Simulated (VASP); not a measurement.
# Be in VASP: single point with PBE+D3(BJ)

Aim: the single point of Be with PBE+D3(BJ).

All numbers are computed with VASP 6.6.1; they aren't measurements. Logs are shortened: lines on timing, memory, paths and dates and some standing lists are left out, and cuts for length are marked.

## (1) The cell of the first run

The cell holds a slab with vacuum, 24 atoms: a = 4.580 Å, b = 6.870 Å, c = 17.383 Å, α = 90.00°, β = 90.00°, γ = 60.00°.

## (2) Single point, PBE+D3(BJ)

Contents of INCAR:

```
SYSTEM = Be
  PREC = Accurate
  ENCUT = 520
  EDIFF = 1E-6
  ISMEAR = -1
  SIGMA = 0.05
  LREAL = .False.
  LASPH = .True.
  NELM = 120
  ALGO = Normal
  ISIF = 2
  LWAVE = .False.
  LCHARG = .True.
  GGA = PE
  IVDW = 12
  LELF = .True.
  LVHAR = .True.
  NBANDS = 42
  GGA_COMPAT = .False.
  NELMDL = -8
```

Contents of KPOINTS:

```
Automatic mesh
0
Gamma
  3 2 1
  0 0 0
```

Contents of POSCAR:

```
Be
1.0
    4.5800000000      0.0000000000      0.0000000000
    3.4350000000      5.9495950000      0.0000000000
    0.0000000000      0.0000000000     17.3826450000
Be
24
Direct
   -0.1666626048      0.2222168064      0.0575286442
    0.3333373952      0.2222168064      0.0575286442
   -0.1666628149      0.5555504198      0.0575286442
    0.3333371851      0.5555504198      0.0575286442
   -0.1666630250      0.8888840333      0.0575286442
    0.3333369750      0.8888840333      0.0575286442
   -0.0060398894     -0.0010588956      0.1664303678
    0.4929424615     -0.0179844174      0.1668618326
   -0.0392714586      0.3245599070      0.1575882151
    0.4358536442      0.3427628267      0.1636920043
   -0.0341575190      0.6458927036      0.1668330683
    0.4594798963      0.6482626128      0.1677880438
   -0.2029599639      0.2371926156      0.2646260106
    0.2820640184      0.2454284703      0.2684574183
   -0.1864275685      0.5492978934      0.2666395131
    0.3108955032      0.5579035212      0.2714489078
   -0.1453596378      0.8751520061      0.2707413055
    0.3408777452      0.8683784358      0.2730194398
   -0.0330908533      0.0024035249      0.3721240352
    0.4721064148     -0.0110763842      0.3828186102
   -0.0646067973      0.3628818432      0.3808281191
    0.4814204280      0.3201730538      0.3821915479
    0.0258370028      0.6421445493      0.3790217197
    0.4838946253      0.6602802376      0.3776180207
```

Potentials or basis: VASP PAW PBE potentials, release 64 (Be).

On the command line:

```
$ cat potpaw_PBE.64/Be/POTCAR > POTCAR
$ mpirun -np 1 vasp_std > vasp.out
```

OUTCAR:

```text
SYSTEM = Be
   PREC = Accurate
   ENCUT = 520
   EDIFF = 1E-6
   ISMEAR = -1
   LREAL = .False.
   LASPH = .True.
   NELM = 120
   ISIF = 2
   GGA = PE
   IVDW = 12
   NELMDL = -8
 IVDW          = 12

 ion  position               nearest neighbor table
   1  0.833  0.222  0.058-   9 2.07   6 2.29   5 2.29   2 2.29   2 2.29   3 2.29   4 2.29   7 2.31

   2  0.333  0.222  0.058-  10 2.17   9 2.29   5 2.29   6 2.29   1 2.29   1 2.29   4 2.29   3 2.29
                             8 2.38
   3  0.833  0.556  0.058-  11 2.18   9 2.23   4 2.29   4 2.29   1 2.29   2 2.29   6 2.29   5 2.29
[... 23 lines left out ...]
  15  0.814  0.549  0.267-  11 2.10  14 2.12  18 2.18  13 2.18  12 2.22  16 2.27  21 2.28  16 2.31
                             9 2.32  24 2.33  17 2.34
  16  0.311  0.558  0.271-  12 2.13  17 2.14  23 2.19  18 2.21  14 2.22  13 2.22  24 2.26  10 2.27
                            15 2.27  11 2.28  15 2.31
  17  0.855  0.875  0.271-  16 2.14  19 2.14  18 2.20   7 2.23  11 2.28   8 2.31  23 2.34  15 2.34
                            13 2.37  18 2.38
  18  0.341  0.868  0.273-  15 2.18  24 2.20  17 2.20  16 2.21   8 2.25  12 2.26  19 2.27  20 2.28
                             7 2.31  17 2.38
  19  0.967  0.002  0.372-  17 2.14  22 2.21  18 2.27  20 2.28  20 2.32  13 2.33  23 2.35  24 2.36

  20  0.472  0.989  0.383-  24 2.23  19 2.28  18 2.28  22 2.30  19 2.32
  21  0.935  0.363  0.381-  24 2.06  23 2.16  22 2.24  15 2.28  22 2.37
  22  0.481  0.320  0.382-  23 2.15  19 2.21  21 2.24  20 2.30  14 2.34  24 2.34  21 2.37
  23  0.026  0.642  0.379-  22 2.15  21 2.16  24 2.16  16 2.19  17 2.34  19 2.35
  24  0.484  0.660  0.378-  21 2.06  23 2.16  18 2.20  20 2.23  16 2.26  15 2.33  22 2.34  19 2.36

  LATTYP: Found a simple monoclinic cell.
 ALAT       =     4.5800000000
 B/A-ratio  =     3.7953373362
 C/A-ratio  =     1.3228757576
 COS(beta)  =    -0.1889822219

  Lattice vectors:

 A1 = (   4.5800000000,   0.0000000000,   0.0000000000)
 A2 = (   0.0000000000,   0.0000000000, -17.3826450000)
 A3 = (  -1.1450000000,   5.9495950000,   0.0000000000)

Analysis of symmetry for initial positions (statically):
=====================================================================
 Subroutine PRICEL returns:
 Original cell was already a primitive cell.

 Routine SETGRP: Setting up the symmetry group for a
 simple monoclinic supercell.

 Subroutine GETGRP returns: Found  1 space group operations
 (whereof  1 operations were pure point group operations)
 out of a pool of  4 trial point group operations.

The static configuration has the point symmetry C_1 .

Analysis of symmetry for dynamics (positions and initial velocities):
=====================================================================
 Subroutine PRICEL returns:
 Original cell was already a primitive cell.

 Routine SETGRP: Setting up the symmetry group for a
 simple monoclinic supercell.

 Subroutine GETGRP returns: Found  1 space group operations
 (whereof  1 operations were pure point group operations)
 out of a pool of  4 trial point group operations.

The dynamic configuration has the point symmetry C_1 .

 Subroutine INISYM returns: Found  1 space group operations
 (whereof  1 operations are pure point group operations),
 and found     1 'primitive' translations

----------------------------------------------------------------------------------------

                                     Primitive cell

  volume of cell :     473.6622

  direct lattice vectors                    reciprocal lattice vectors
     4.580000000  0.000000000  0.000000000     0.218340611 -0.126059001  0.000000000
     3.435000000  5.949595000  0.000000000     0.000000000  0.168078668  0.000000000
     0.000000000  0.000000000 17.382645000     0.000000000  0.000000000  0.057528644

  length of vectors
     4.580000000  6.870000412 17.382645000     0.252118016  0.168078668  0.057528644

  position of ions in fractional coordinates (direct lattice)
     0.833337395  0.222216806  0.057528644
     0.333337395  0.222216806  0.057528644
     0.833337185  0.555550420  0.057528644
     0.333337185  0.555550420  0.057528644
     0.833336975  0.888884033  0.057528644
     0.333336975  0.888884033  0.057528644
[... 16 lines left out ...]
     0.025837003  0.642144549  0.379021720
     0.483894625  0.660280238  0.377618021

  ion indices of the primitive-cell ions
   primitive index   ion index
                 1           1
                 2           2
                 3           3
                 4           4
[... 50 lines left out ...]
|                                                                             |
|     Your reciprocal lattice and k-lattice belong to different lattice       |
|     classes:                                                                |
|                                                                             |
|        The reciprocal lattice is simple monoclinic,                         |
|        whereas your k-lattice is hexagonal.                                 |
|                                                                             |
|     Results are often still useful ...                                      |
|                                                                             |
 -----------------------------------------------------------------------------

 Subroutine IBZKPT returns following result:
 ===========================================

 Found      4 irreducible k-points:

 Following reciprocal coordinates:
            Coordinates               Weight
  0.000000  0.000000  0.000000      1.000000
  0.333333  0.000000  0.000000      2.000000
  0.000000  0.500000  0.000000      1.000000
  0.333333  0.500000  0.000000      2.000000
   k-points           NKPTS =      4   k-points in BZ     NKDIM =      4   number of bands    NBANDS=     42
   number of dos      NEDOS =    301   number of ions     NIONS =     24
   total plane-waves  NPLWV = 272160
   dimension x,y,z NGX =    36 NGY =   54 NGZ =  140
   dimension x,y,z NGXF=    72 NGYF=  108 NGZF=  280
   ions per type =              24
   NGX,Y,Z   is equivalent  to a cutoff of  13.07, 13.07, 13.39 a.u.
   NGXF,Y,Z  is equivalent  to a cutoff of  26.13, 26.13, 26.78 a.u.
 SYSTEM =  Be
   PREC   = accura    normal or accurate (medium, high low for compatibility)
   ISTART =      0    job   : 0-new  1-cont  2-samecut
   ICHARG =      2    charge: 1-file 2-atom 10-const
   ISPIN  =      1    spin polarized calculation?
   LNONCOLLINEAR =      F non collinear calculations
   LSORBIT =      F    spin-orbit coupling
   LASPH  =      T    aspherical Exc in radial PAW
   ENCUT  =  520.0 eV  38.22 Ry    6.18 a.u.   8.52 12.77 32.32*2*pi/ulx,y,z
   NELM   =    120;   NELMIN=  2; NELMDL= -8     # of ELM steps
   EDIFF  = 0.1E-05   stopping-criterion for ELM
   LREAL  =      F    real-space projection
   EDIFFG = 0.1E-04   stopping-criterion for IOM
   NSW    =      0    number of steps for IOM
   IBRION =     -1    ionic relax: 0-MD 1-quasi-New 2-CG
   NFREE  =      0    steps in history (QN), initial steepest desc. (CG)
   ISIF   =      2    stress and relaxation
   ISYM   =      2    0-nonsym 1-usesym 2-fastsym
   POTIM  = 0.5000    time-step for ionic-motion
   TEBEG  =    0.0;   TEEND  =   0.0 temperature during run
   PSTRESS=    0.0 pullay stress
   NELECT =      48.0000    total number of electrons
   NUPDOWN=      -1.0000    fix difference up-down
   EMIN   =  10.00;   EMAX   =-10.00  energy-range for DOS
   EFERMI =   0.00;   METHOD = LEGACY
   ISMEAR =    -1;   SIGMA  =   0.05  broadening in eV -4-tet -1-fermi 0-gaus
   EFERMI_NEDOS =   21; number of points for ismear=-14 and -15
   IALGO  =     38    algorithm
   IMIX   =      4    mixing-type and parameters
     AMIX     =   0.40;   BMIX     =  1.00
     AMIX_MAG =   1.60;   BMIX_MAG =  1.00
  volume/ion in A,a.u.               =      19.74       133.18
  Fermi-wavevector in a.u.,A,eV,Ry     =   0.763248  1.442330  7.926040  0.582547
  Thomas-Fermi vector in A             =   1.862888
   LORBIT       =      0    0 simple, 1 ext, 2 COOP (PROOUT), +10 PAW based schemes
   GGA     = PE    functional components
   LHFCALC =     F    Hartree Fock is set to
   AEXX    =    0.0000 exact exchange contribution
   IVDW    =    12    specifies the selected vdW correction
   LEPSILON=     F    determine dielectric tensor
   LRPA    =     F    only Hartree local field effects (RPA)
 non-spin polarized calculation
  energy-cutoff  :      520.00
  volume of cell :      473.66
 maximum number of plane-waves:     12830
 NGX is ok and might be reduce to    36

 number of electron      48.0000000 magnetization

 Free energy of the ion-electron system (eV)
  ---------------------------------------------------
  ext. energy  EPLUGINS =         0.00000000
  ---------------------------------------------------
  free energy    TOTEN  =       -82.58267979 eV

  energy without entropy =      -82.51218884  energy(sigma->0) =      -82.54743431

 E-fermi :  -0.3018     XC(G=0):  -5.5452

 val. band max:       -0.3493908241   @ k =   0.3333   0.5000   0.0000
 cond. band min:      -0.2579336158   @ k =   0.3333   0.0000   0.0000
 fundamental gap:      0.0914572084
 Fermi energy:        -0.3018068202

 k-point     1 :       0.0000    0.0000    0.0000
  band No.  band energies     occupation
      1     -10.2277      2.00000
      2      -8.9185      2.00000
      3      -7.0990      2.00000
      4      -7.0168      2.00000
      5      -6.8735      2.00000
      6      -5.7785      2.00000
[... 145 lines left out ...]
     35       3.6974      0.00000
     36       3.9487      0.00000
 [bands above 36 left out]

------------------------ aborting loop because EDIFF is reached ----------------------------------------

 Edisp (eV)   -5.86218

 E8    (eV) :    -2.1135

  FORCE on cell =-STRESS in cart. coord.  units (eV):
  Direction    XX          YY          ZZ          XY          YZ          ZX
  --------------------------------------------------------------------------------------
  -------------------------------------------------------------------------------------
  Total     -19.00725   -19.37398    -6.86080     4.37733     0.66658     1.55122
  in kB     -64.29261   -65.53311   -23.20687    14.80645     2.25474     5.24706
  external pressure =      -51.01 kB  Pullay stress =        0.00 kB

 VOLUME and BASIS-vectors are now :
 -----------------------------------------------------------------------------
  energy-cutoff  :      520.00
  volume of cell :      473.66
      direct lattice vectors                 reciprocal lattice vectors
     4.580000000  0.000000000  0.000000000     0.218340611 -0.126059001  0.000000000
     3.435000000  5.949595000  0.000000000     0.000000000  0.168078668  0.000000000
     0.000000000  0.000000000 17.382645000     0.000000000  0.000000000  0.057528644

 POSITION                                       TOTAL-FORCE (eV/Angst)
 -----------------------------------------------------------------------------------
      4.58000      1.32210      1.00000        -0.580554     -0.173005     -0.280811
      2.29000      1.32210      1.00000        -0.281099     -0.174013     -0.038484
      5.72500      3.30530      1.00000        -0.260223     -0.026420     -0.028551
      3.43500      3.30530      1.00000        -0.256647     -0.144060      0.115071
      6.87000      5.28850      1.00000        -0.091876     -0.222185      0.214220
      4.58000      5.28850      1.00000        -0.117237     -0.097954      0.287267
[... 16 lines left out ...]
      2.32410      3.82050      6.58840        -1.093253      0.802023     -0.166743
      4.48430      3.92840      6.56400        -0.098838      0.514024     -0.066767
 -----------------------------------------------------------------------------------
    total drift:                               -0.000000     -0.000002      0.000008

  FREE ENERGIE OF THE ION-ELECTRON SYSTEM (eV)
  ---------------------------------------------------
  free  energy   TOTEN  =       -88.4448619687 eV

  energy  without entropy=      -88.3743710141  energy(sigma->0) =      -88.40961649
```

Wall time 3.8 min (1 thread of Intel Xeon (Emerald Rapids), shared host); peak memory 0.56 GiB.

Results:

```
Free energy                : -88.4449 eV
Largest force              : 1.649 eV/Å
Band gap on the k mesh     : zero (bands 24 and 25 overlap by 0.18 eV)
Dispersion energy per atom : -0.244 eV
```

Forces on the atoms (eV/Å):
```
Be  -0.581 -0.173 -0.281
Be  -0.281 -0.174 -0.038
Be  -0.260 -0.026 -0.029
Be  -0.257 -0.144  0.115
Be  -0.092 -0.222  0.214
Be  -0.117 -0.098  0.287
Be  -0.305 -0.158  0.144
Be   0.145  0.292  0.266
Be   0.485  0.278  1.052
Be   0.908 -0.555  0.372
Be   0.680  0.772  0.046
Be   0.536  0.913 -0.041
Be  -0.209 -0.643  0.250
Be   0.114 -0.541 -0.011
Be  -0.156  0.286  0.235
Be   0.149 -0.768 -0.328
Be  -0.684  0.297 -0.538
Be  -0.175  0.508 -0.599
Be   0.399 -0.049  0.274
Be   0.391  0.329 -0.353
Be   0.422 -1.539 -0.414
Be   0.078  0.099 -0.390
Be  -1.093  0.802 -0.167
Be  -0.099  0.514 -0.067
```

Levels at points of the mesh, in eV from the Fermi level:
```csv
k point,band 21,band 22,band 23,band 24,band 25,band 26,band 27,band 28
"(0.00, 0.00, 0.00)",-1.48,-0.75,-0.56,-0.41,-0.07,1.51,1.64,2.31
"(0.00, 0.50, 0.00)",-1.46,-1.43,-1.31,-1.11,-0.13,0.15,2.42,2.63
```

Caveat: the k points lie up to 0.53 Å⁻¹ apart; the atoms stand as in a frame of molecular dynamics; there is no dipole correction, which matters where the two faces differ.

The gap in the log of VASP goes by the Fermi energy; the results here count the filled bands.